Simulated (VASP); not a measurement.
# Zr2F (P6_3/mmc) in VASP: single point with PBE

Aim: the single point of Zr2F with PBE.

All numbers are computed with VASP 6.6.1; they aren't measurements. Logs are shortened: lines on timing, memory, paths and dates and some standing lists are left out, and cuts for length are marked.

### Step 1. The cell of the first run

Symmetry: P6_3/mmc, No. 194, hexagonal system. Conventional cell: a = 4.763 Å, b = 4.763 Å, c = 5.769 Å, α = 90.00°, β = 90.00°, γ = 120.00°. Within 3.8 Å of Zr (site symmetry -3m) lie 8 Zr at 2.88 to 3.11 Å and 6 F at 3.11 Å. Zr (site symmetry -6m2) has 5 F at 2.75 to 2.88 Å and 6 Zr at 3.11 Å within 3.6 Å. Within 3.6 Å of F (site symmetry -6m2) lie 11 Zr at 2.75 to 3.11 Å.

The cell was generated, and may not be a known phase.

### Step 2. Single point, PBE

Contents of INCAR:

```
SYSTEM = Zr2F
PREC = Accurate
ENCUT = 600
EDIFF = 1E-6
ISMEAR = 0
SIGMA = 0.2
LREAL = .False.
LASPH = .True.
NELM = 120
ALGO = Normal
ISIF = 2
LWAVE = .False.
LCHARG = .False.
GGA = PE
NBANDS = 40
GGA_COMPAT = .False.
```

Contents of KPOINTS:

```
Automatic mesh
0
Gamma
  4 4 3
  0 0 0
```

Contents of POSCAR:

```
Zr2F
1.0
    4.7626106120      0.0000000029      0.0000000000
   -2.3813053085      4.1245417769      0.0000000000
    0.0000000000      0.0000000000      5.7694911100
Zr F
4 2
Direct
    0.0000000000      0.0000000000      0.0000000000
    0.0000000000      0.0000000000      0.5000000000
    0.3333333333      0.6666666667      0.7500000000
    0.6666666667      0.3333333333      0.2500000000
    0.3333333333      0.6666666667      0.2500000000
    0.6666666667      0.3333333333      0.7500000000
```

Potentials or basis: VASP PAW PBE potentials, release 64 (Zr_sv, F).

Launch:

```
$ cat potpaw_PBE.64/Zr_sv/POTCAR potpaw_PBE.64/F/POTCAR > POTCAR
$ mpirun -np 1 vasp_std > vasp.out
```

OUTCAR:

```text
SYSTEM = Zr2F
   PREC = Accurate
   ENCUT = 600
   EDIFF = 1E-6
   ISMEAR = 0
   LREAL = .False.
   LASPH = .True.
   NELM = 120
   ISIF = 2
   GGA = PE

 ion  position               nearest neighbor table
   1  0.000  0.000  0.000-   2 2.88   2 2.88   4 3.11   3 3.11   4 3.11   3 3.11   4 3.11   3 3.11

   2  0.000  0.000  0.500-   1 2.88   1 2.88   4 3.11   3 3.11   4 3.11   3 3.11   4 3.11   3 3.11

   3  0.333  0.667  0.750-   6 2.75   6 2.75   6 2.75   5 2.88   5 2.88   1 3.11   2 3.11   2 3.11
                             1 3.11   2 3.11   1 3.11
   4  0.667  0.333  0.250-   5 2.75   5 2.75   5 2.75   6 2.88   6 2.88   1 3.11   2 3.11   1 3.11
                             2 3.11   1 3.11   2 3.11
   5  0.333  0.667  0.250-   4 2.75   4 2.75   4 2.75   3 2.88   3 2.88
   6  0.667  0.333  0.750-   3 2.75   3 2.75   3 2.75   4 2.88   4 2.88

  LATTYP: Found a hexagonal cell.
 ALAT       =     4.7626106120
 C/A-ratio  =     1.2114135671

  Lattice vectors:

 A1 = (   4.7626106120,   0.0000000029,   0.0000000000)
 A2 = (  -2.3813053085,   4.1245417769,   0.0000000000)
 A3 = (   0.0000000000,   0.0000000000,   5.7694911100)

Analysis of symmetry for initial positions (statically):
=====================================================================
 Subroutine PRICEL returns:
 Original cell was already a primitive cell.

 Routine SETGRP: Setting up the symmetry group for a
 hexagonal supercell.

 Subroutine GETGRP returns: Found 24 space group operations
 (whereof 12 operations were pure point group operations)
 out of a pool of 24 trial point group operations.

The static configuration has the point symmetry D_3d.
 The point group associated with its full space group is D_6h.

Analysis of symmetry for dynamics (positions and initial velocities):
=====================================================================
 Subroutine PRICEL returns:
 Original cell was already a primitive cell.

 Routine SETGRP: Setting up the symmetry group for a
 hexagonal supercell.

 Subroutine GETGRP returns: Found 24 space group operations
 (whereof 12 operations were pure point group operations)
 out of a pool of 24 trial point group operations.

The dynamic configuration has the point symmetry D_3d.
 The point group associated with its full space group is D_6h.

 Subroutine INISYM returns: Found 24 space group operations
 (whereof 12 operations are pure point group operations),
 and found     1 'primitive' translations

----------------------------------------------------------------------------------------

                                     Primitive cell

  volume of cell :     113.3335

  direct lattice vectors                    reciprocal lattice vectors
     4.762610612  0.000000003  0.000000000     0.209968877  0.121225588  0.000000000
    -2.381305308  4.124541777  0.000000000    -0.000000000  0.242451175  0.000000000
     0.000000000  0.000000000  5.769491110     0.000000000  0.000000000  0.173325512

  length of vectors
     4.762610612  4.762610612  5.769491110     0.242451175  0.242451175  0.173325512

  position of ions in fractional coordinates (direct lattice)
     0.000000000  0.000000000  0.000000000
     0.000000000  0.000000000  0.500000000
     0.333333333  0.666666667  0.750000000
     0.666666667  0.333333333  0.250000000
     0.333333333  0.666666667  0.250000000
     0.666666667  0.333333333  0.750000000

  ion indices of the primitive-cell ions
   primitive index   ion index
                 1           1
                 2           2
                 3           3
                 4           4
                 5           5
                 6           6

----------------------------------------------------------------------------------------

 KPOINTS: Automatic mesh

Automatic generation of k-mesh.
 Grid dimensions read from file:
 generate k-points for:    4    4    3

 Generating k-lattice:

  Cartesian coordinates                     Fractional coordinates (reciprocal lattice)
     0.052492219  0.030306397  0.000000000     0.250000000 -0.000000000  0.000000000
    -0.000000000  0.060612794  0.000000000     0.000000000  0.250000000  0.000000000
     0.000000000  0.000000000  0.057775171     0.000000000  0.000000000  0.333333333

  Length of vectors
     0.060612794  0.060612794  0.057775171

  Shift w.r.t. Gamma in fractional coordinates (k-lattice)
     0.000000000  0.000000000  0.000000000

 Subroutine IBZKPT returns following result:
 ===========================================

 Found      8 irreducible k-points:

 Following reciprocal coordinates:
            Coordinates               Weight
  0.000000  0.000000  0.000000      1.000000
  0.250000 -0.000000  0.000000      6.000000
  0.500000 -0.000000  0.000000      3.000000
  0.250000  0.250000  0.000000      6.000000
  0.000000  0.000000  0.333333      2.000000
  0.250000 -0.000000  0.333333     12.000000
  0.500000 -0.000000  0.333333      6.000000
  0.250000  0.250000  0.333333     12.000000
   k-points           NKPTS =      8   k-points in BZ     NKDIM =      8   number of bands    NBANDS=     40
   number of dos      NEDOS =    301   number of ions     NIONS =      6
   total plane-waves  NPLWV =  76800
   dimension x,y,z NGX =    40 NGY =   40 NGZ =   48
   dimension x,y,z NGXF=    80 NGYF=   80 NGZF=   96
   ions per type =               4   2
   NGX,Y,Z   is equivalent  to a cutoff of  13.96, 13.96, 13.83 a.u.
   NGXF,Y,Z  is equivalent  to a cutoff of  27.93, 27.93, 27.66 a.u.
 SYSTEM =  Zr2F
   PREC   = accura    normal or accurate (medium, high low for compatibility)
   ISTART =      0    job   : 0-new  1-cont  2-samecut
   ICHARG =      2    charge: 1-file 2-atom 10-const
   ISPIN  =      1    spin polarized calculation?
   LNONCOLLINEAR =      F non collinear calculations
   LSORBIT =      F    spin-orbit coupling
   LASPH  =      T    aspherical Exc in radial PAW
   ENCUT  =  600.0 eV  44.10 Ry    6.64 a.u.   9.51  9.51 11.52*2*pi/ulx,y,z
   NELM   =    120;   NELMIN=  2; NELMDL= -5     # of ELM steps
   EDIFF  = 0.1E-05   stopping-criterion for ELM
   LREAL  =      F    real-space projection
   EDIFFG = 0.1E-04   stopping-criterion for IOM
   NSW    =      0    number of steps for IOM
   IBRION =     -1    ionic relax: 0-MD 1-quasi-New 2-CG
   NFREE  =      0    steps in history (QN), initial steepest desc. (CG)
   ISIF   =      2    stress and relaxation
   ISYM   =      2    0-nonsym 1-usesym 2-fastsym
   POTIM  = 0.5000    time-step for ionic-motion
   TEBEG  =    0.0;   TEEND  =   0.0 temperature during run
   PSTRESS=    0.0 pullay stress
   NELECT =      62.0000    total number of electrons
   NUPDOWN=      -1.0000    fix difference up-down
   EMIN   =  10.00;   EMAX   =-10.00  energy-range for DOS
   EFERMI =   0.00;   METHOD = LEGACY
   ISMEAR =     0;   SIGMA  =   0.20  broadening in eV -4-tet -1-fermi 0-gaus
   EFERMI_NEDOS =   21; number of points for ismear=-14 and -15
   IALGO  =     38    algorithm
   IMIX   =      4    mixing-type and parameters
     AMIX     =   0.40;   BMIX     =  1.00
     AMIX_MAG =   1.60;   BMIX_MAG =  1.00
  volume/ion in A,a.u.               =      18.89       127.47
  Fermi-wavevector in a.u.,A,eV,Ry     =   1.338914  2.530180 24.391032  1.792690
  Thomas-Fermi vector in A             =   2.467347
   LORBIT       =      0    0 simple, 1 ext, 2 COOP (PROOUT), +10 PAW based schemes
   GGA     = PE    functional components
   LHFCALC =     F    Hartree Fock is set to
   AEXX    =    0.0000 exact exchange contribution
   IVDW    =     0    specifies the selected vdW correction
   LEPSILON=     F    determine dielectric tensor
   LRPA    =     F    only Hartree local field effects (RPA)
 non-spin polarized calculation
 Gauss-broadening in eV      SIGMA  =   0.20
  energy-cutoff  :      600.00
  volume of cell :      113.33
 maximum number of plane-waves:      3803
 NGX is ok and might be reduce to    40

 number of electron      61.9999997 magnetization

 Free energy of the ion-electron system (eV)
  ---------------------------------------------------
  ext. energy  EPLUGINS =         0.00000000
  ---------------------------------------------------
  free energy    TOTEN  =       -39.15001278 eV

  energy without entropy =      -39.00723396  energy(sigma->0) =      -39.07862337

 E-fermi :   7.9432     XC(G=0): -10.8443

 val. band max:        7.8973170700   @ k =   0.2500  -0.0000   0.0000
 cond. band min:       8.0360390495   @ k =   0.2500   0.2500   0.0000
 fundamental gap:      0.1387219795
 Fermi energy:         7.9431549670

 k-point     1 :       0.0000    0.0000    0.0000
  band No.  band energies     occupation
      1     -41.3461      2.00000
      2     -41.3248      2.00000
      3     -40.6021      2.00000
      4     -40.4627      2.00000
      5     -19.4575      2.00000
      6     -19.4575      2.00000
[... 32 lines left out ...]
     39      10.3994      0.00000
     40      11.2552      0.00000

 k-point     2 :       0.2500   -0.0000    0.0000
  band No.  band energies     occupation
      1     -41.3391      2.00000
      2     -41.3256      2.00000
      3     -40.6085      2.00000
      4     -40.4625      2.00000
      5     -19.5457      2.00000
      6     -19.5070      2.00000
[... 32 lines left out ...]
     39      10.8263      0.00000
     40      11.1255      0.00000

 k-point     3 :       0.5000   -0.0000    0.0000
  band No.  band energies     occupation
      1     -41.3299      2.00000
      2     -41.3285      2.00000
      3     -40.6150      2.00000
      4     -40.4622      2.00000
      5     -19.6277      2.00000
      6     -19.5450      2.00000
[... 165 lines left out ...]
  band No.  band energies     occupation
      1     -41.3295      2.00000
      2     -41.3288      2.00000
      3     -40.5775      2.00000
      4     -40.5011      2.00000
      5     -19.5475      2.00000
      6     -19.5320      2.00000
[... 32 lines left out ...]
     39       9.8790      0.00000
     40      10.4937      0.00000

 k-point     8 :       0.2500    0.2500    0.3333
  band No.  band energies     occupation
      1     -41.3302      2.00000
      2     -41.3281      2.00000
      3     -40.5775      2.00000
      4     -40.5011      2.00000
      5     -19.5794      2.00000
      6     -19.5424      2.00000
[... 32 lines left out ...]
     39      10.0142      0.00000
     40      10.5365      0.00000

------------------------ aborting loop because EDIFF is reached ----------------------------------------

  FORCE on cell =-STRESS in cart. coord.  units (eV):
  Direction    XX          YY          ZZ          XY          YZ          ZX
  --------------------------------------------------------------------------------------
  -------------------------------------------------------------------------------------
  Total       -0.5449806     -0.5449806      0.0446361     -0.0000000     -0.0000000      0.0000000
  in kB       -7.7043022     -7.7043022      0.6310129     -0.0000000     -0.0000000      0.0000000
  external PRESSURE =      -4.9258639 kB  Pullay stress =       0.0000000 kB

 VOLUME and BASIS-vectors are now :
 -----------------------------------------------------------------------------
  energy-cutoff  :      600.00
  volume of cell :      113.33
      direct lattice vectors                 reciprocal lattice vectors
     4.762610612  0.000000003  0.000000000     0.209968877  0.121225588  0.000000000
    -2.381305308  4.124541777  0.000000000    -0.000000000  0.242451175  0.000000000
     0.000000000  0.000000000  5.769491110     0.000000000  0.000000000  0.173325512

 POSITION                                       TOTAL-FORCE (eV/Angst)
 -----------------------------------------------------------------------------------
      0.00000      0.00000      0.00000         0.000000      0.000000      0.000000
      0.00000      0.00000      2.88475         0.000000      0.000000      0.000000
     -0.00000      2.74969      4.32712         0.000000      0.000000      0.000000
      2.38131      1.37485      1.44237        -0.000000     -0.000000      0.000000
     -0.00000      2.74969      1.44237         0.000000     -0.000000     -0.000000
      2.38131      1.37485      4.32712         0.000000      0.000000     -0.000000
 -----------------------------------------------------------------------------------
    total drift:                               -0.000000      0.000000     -0.000000

  FREE ENERGIE OF THE ION-ELECTRON SYSTEM (eV)
  ---------------------------------------------------
  free  energy   TOTEN  =       -39.1500127813 eV

  energy  without entropy=      -39.0072339619  energy(sigma->0) =      -39.07862337
```

Wall time 70 s (1 thread of Intel Xeon (Emerald Rapids), shared host); peak memory 0.26 GiB.

What came out:

| Property | Result |
| --- | --- |
| Free energy | -39.1500 eV |
| Pressure | -0.5 GPa |
| Band gap on the k mesh | zero (bands 31 and 32 overlap by 0.25 eV) |

Levels at points of the mesh, in eV from the Fermi level:
```tsv
k point	band 29	band 30	band 31	band 32	band 33	band 34
(0.00, 0.00, 0.00)	-1.38	-1.38	0.17	0.99	0.99	0.99
(0.50, 0.00, 0.00)	-1.13	-0.50	-0.31	0.17	0.41	1.10
```

Caveat: the k points lie up to 0.38 Å⁻¹ apart.

The gap in the log of VASP goes by the Fermi energy; the results here count the filled bands.